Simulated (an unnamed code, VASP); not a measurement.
## Al2Cu: VASP beside the unnamed code

```
Al Cu
1.0
    -2.03034    2.03034    2.85109
     2.03034   -2.03034    2.85109
     2.03034    2.03034   -2.85109
Al Cu
2 1
Cartesian
  0.0000 2.0753 1.4255
  2.0303 0.0000 1.4255
  0.0000 0.0000 2.8511
```

Change from the starting cell: one atom moved.

Alike in both runs: task single point; functional PBEsol; k mesh 12 × 12 × 12; occupations gaussian, width 0.1 eV; no spin polarisation.

```csv
,VASP,unnamed code
version,VASP 6.6.1,unnamed code
potentials or method,"VASP PAW PBE potentials, release 64 (Al, Cu)","scalar-relativistic, plane waves, PAW"
plane-wave cutoff (eV),520,420
valence electrons in the cell,17,25
```

The unnamed code gave:

| Property | Result |
| --- | --- |
| gap on the k mesh at the Fermi level (eV) | none |
| pressure (GPa) | -0.1 |
| traceless stress, the component that is largest in VASP (GPa) | 0.77 |
| rms of the force components (eV/Å) | 0.109 |

**Question.** What did VASP give for the same quantities?

**Answer.** gap on the k mesh at the Fermi level (eV): none; pressure (GPa): 0.2; traceless stress, the component that is largest in VASP (GPa): 0.78; rms of the force components (eV/Å): 0.109.

VASP's potentials were made for PBE, not for PBEsol. Atom by atom the forces differ by 0.000 eV/Å (rms over components). A gap of «none» marks a metal or a gap that the smearing closes. VASP's potentials hold 17 valence electrons a cell and the unnamed code's 25, so a difference there can come from the potentials and not from the codes.

How long it took:

- unnamed code: 60 s of wall time on 1 thread (processor not recorded), started by `dft run input.yaml --threads 1 --pin off --max-ram 1331MiB --backend cpu --events-out ev --progress --plain --runs-dir out`.

Each run was timed once on a shared host, so it is rough. A run may also have computed things that aren't shown. The unnamed code was a development build.
